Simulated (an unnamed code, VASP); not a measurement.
One calculation of SnAs2, two programs

```
Sn As
1.0
     0.00000    3.45424    3.45424
     3.45424    0.00000    3.45424
     3.45424    3.45424    0.00000
Sn As
1 2
Direct
  0.00000 0.00000 0.00000
  0.50000 0.50000 0.50000
  0.25000 0.25000 0.25000
```

Alike in both runs: task relaxation of cell and atoms; functional PBE; k mesh 4 × 4 × 4; occupations gaussian, width 0.1 eV; no spin polarisation.

```csv
,VASP,unnamed code
version,VASP 6.6.1,unnamed code
potentials or method,"VASP PAW PBE potentials, release 64 (Sn_d, As)","scalar-relativistic, plane waves, PAW"
plane-wave cutoff (eV),600,420
valence electrons in the cell,24,44
```

VASP gave:

| Item | Value |
| --- | --- |
| gap on the k mesh at the Fermi level, each at its own relaxed structure (eV) | none |
| relaxed volume (Å³/atom) | 25.70 |
| relaxed length of the cell vector where the two differ most in proportion (Å) | 4.778 |

Q: What did the unnamed code give for the same quantities?

A: gap on the k mesh at the Fermi level, each at its own relaxed structure (eV): none; relaxed volume (Å³/atom): 25.74; relaxed length of the cell vector where the two differ most in proportion (Å): 4.780.

A gap of «none» marks a metal or a gap that the smearing closes. VASP's potentials hold 24 valence electrons a cell and the unnamed code's 44, so a difference there can come from the potentials and not from the codes.

The k mesh is coarse, so the values compare programs but aren't converged.

Run times:

- unnamed code: 8.9 s of wall time on 1 thread of an Arm Neoverse V1, started by `dft run input.yaml --threads 1 --pin off --max-ram 2560MiB --backend cpu --events-out ev --progress --plain --runs-dir out`.

Each time is that of a single run on a host shared with other jobs, which can slow it. The unnamed code's time covers its whole relaxation, of 4 steps. The unnamed code was a development build. These times show the scale of the cost.
